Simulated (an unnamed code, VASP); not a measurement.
# One calculation of Sn2Ir, two programs

```
CELL_PARAMETERS angstrom
0.03169 3.18485 3.18485
3.18485 0.03169 3.18485
3.18485 3.18485 0.03169
ATOMIC_POSITIONS crystal
Sn 0.25000 0.25000 0.25000
Sn 0.75000 0.75000 0.75000
Ir 0.00000 0.00000 0.00000
```

Change from the starting cell: equal xy, yz and zx shear strains of +1 %, crystal datasets.

Alike in both runs: task electric field gradients; functional LDA; k mesh 10 × 10 × 10; occupations fermi-dirac, width 0.03 eV; no spin polarisation.

```csv
,VASP,unnamed code
version,VASP 6.6.1,unnamed code
potentials or method,"VASP PAW LDA potentials, release 64 (Sn_d, Ir), cutoff 520 eV","all-electron PAW with datasets made for the crystal, scalar-relativistic"
```

```tsv
	VASP	unnamed code	unnamed code less VASP
pressure (GPa)	-1.8	-2.1	-0.35
traceless stress, the component that is largest in VASP (GPa)	-0.48	-0.47	+0.014
rms of the force components (eV/Å)	0.056	0.054	-0.0016
size of Vzz on the site where it differs most (V/Å²)	13.7	6.0	-7.74
```

LDA's correlation is that of Perdew and Zunger in VASP and of Perdew and Wang (1992) in the unnamed code. Atom by atom the forces differ by 0.002 eV/Å (rms over components). The unnamed code ran all-electron here, and VASP with PAW potentials.

Spin-orbit coupling is off throughout.

How long it took:

- unnamed code: 73 s of wall time on 1 thread of an Arm Neoverse V1, started by `dft run input.yaml --threads 1 --pin off --max-ram 4096MiB --backend cpu --events-out ev --progress --plain --runs-dir out`.

Each run was timed once on a host shared with other jobs, which can slow it. A time includes anything else that the run computed. The unnamed code was a development build. These times show the scale of the cost.
